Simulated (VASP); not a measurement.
Wanted: the native input for a VASP 6.6.1 run.

```yaml
Task: electric field gradients
Functional: PBEsol
Potentials_or_basis: VASP PAW PBE potentials, release 64 (Cd)
Cutoff: 400 eV
k_mesh: 6 × 6 × 3
Occupations: fermi-dirac, width 0.05 eV
Spin: no spin polarisation
Dipole_correction: no
Further_INCAR_settings: ALGO = Normal; EDIFF = 1e-08; NBANDS = 19
```

The structure of Cd lies in POSCAR:

```
Cd
1.0
    2.9788700000      0.0000000000      0.0000000000
   -1.4894350000      2.5797770946      0.0000000000
    0.0000000000      0.0000000000      5.6176500000
Cd
2
Direct
    0.3333333333      0.6666666667      0.2500000000
    0.6666666667      0.3333333333      0.7500000000
```

One way to write it, as run:

INCAR

```
PREC = Accurate ; ENCUT = 400
EDIFF = 1E-8 ; ISMEAR = -1
SIGMA = 0.05 ; LREAL = False
LASPH = True ; NELM = 120
ALGO = Normal ; ISIF = 2
LWAVE = False ; LCHARG = False
GGA = PS ; LEFG = True
NBANDS = 19 ; GGA_COMPAT = False
```

KPOINTS

```
regular mesh
0
Gamma
  6 6 3
```

Potentials or basis: VASP PAW PBE potentials, release 64 (Cd).

Launch:

```bash
$ cat potpaw_PBE.64/Cd/POTCAR > POTCAR
$ mpirun -np 1 vasp_std > vasp.out
```

Results of the run:

```
Pressure                                : -1.8 GPa
Band gap on the k mesh                  : zero (bands 12 and 13 overlap by 3.68 eV)
Largest electric field gradient by atom : Cd +43.2 V/Å²
```

Caveat: the k points lie up to 0.41 Å⁻¹ apart, too coarse for converged energies and pressures of a metal; without QUAD_EFG the Cq values of the log hold for a quadrupole moment of 1 mb, not for the nuclei; the PAW data sets were made with another functional, which shifts forces and pressure a little.

Run time: 10 s on 1 thread of Intel Xeon 8481C, on a shared host, peak memory 0.14 GiB.
